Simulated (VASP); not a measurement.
A run of VASP 6.6.1:

The input INCAR:

```
SYSTEM = Mg
PREC = Accurate
ENCUT = 520
EDIFF = 1E-7
ISMEAR = -1
SIGMA = 0.08
LREAL = .False.
LASPH = .True.
NELM = 80
ALGO = Normal
ISIF = 2
LWAVE = .False.
LCHARG = .False.
NBANDS = 9
```

The input KPOINTS:

```
regular mesh
0
Gamma
  12 12 12
  0 0 0
```

Contents of POSCAR:

```
Mg
1.0
    0.0000000000      3.3484686747      3.3484686747
    3.3484686747      0.0000000000      3.3484686747
    3.3484686747      3.3484686747      0.0000000000
Mg
2
Direct
   -0.1250000000     -0.1250000000     -0.1250000000
    0.1250000000      0.1250000000      0.1250000000
```

Potentials or basis: VASP PAW LDA potentials, release 64 (Mg).

The run is started by

```bash
$ cat potpaw_LDA.64/Mg/POTCAR > POTCAR
$ mpirun -np 1 vasp_std > vasp.out
```

Hardware: 1 thread of Intel Xeon 8481C, on a shared host.

How long does it take, and how much memory?

Wall time 14 s on 1 thread of Intel Xeon 8481C, with other jobs on the host, peak memory 0.19 GiB. Counts: scf iterations 10, k points 72.
